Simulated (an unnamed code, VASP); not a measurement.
# One calculation of TiAl3, two programs

```
Ti Al
1.0
     2.83968    0.00000    0.00000
     0.00000    4.68126    0.00000
     0.00000    0.00000    4.90074
Ti Al
1 3
Direct
  0.00000 0.50000 0.16592
  0.50000 0.50000 0.66727
  0.50000 0.00000 0.33091
  0.00000 0.00000 0.83590
```

Alike in both runs: task relaxation of cell and atoms; functional PBE; k mesh 16 × 10 × 10; occupations gaussian, width 0.1 eV; no spin polarisation.

```csv
,VASP,unnamed code
version,VASP 6.6.1,unnamed code
potentials or method,"VASP PAW PBE potentials, release 64 (Ti_sv, Al)","scalar-relativistic, plane waves, PAW"
plane-wave cutoff (eV),600,420
valence electrons in the cell,21,21
```

```csv
,VASP,unnamed code,unnamed code less VASP
"gap on the k mesh at the Fermi level, each at its own relaxed structure (eV)",none,none,-
relaxed volume (Å³/atom),16.28,16.28,+0.003
relaxed length of the cell vector where the two differ most in proportion (Å),4.930,4.932,+0.0022
```

A gap of «none» marks a metal or a gap that the smearing closes.

Cost of the runs:

|  | VASP | unnamed code |
| --- | --- | --- |
| wall time | not given | 201 s |
| run on | 1 core | 1 thread |
| processor | Intel Xeon Platinum 8259CL (Skylake/Cascade Lake) | Intel Xeon Platinum 8259CL (Skylake/Cascade Lake) |
| launch command | `mpirun -np 1 vasp_std > vasp.out` | `dft run input.yaml --threads 1 --pin off --max-ram 2560MiB --backend cpu --events-out ev --progress --plain --runs-dir out` |

Each time is that of a single run on a host shared with other jobs, which can slow it. The unnamed code's time covers its whole relaxation, of 5 steps. The unnamed code was a development build.
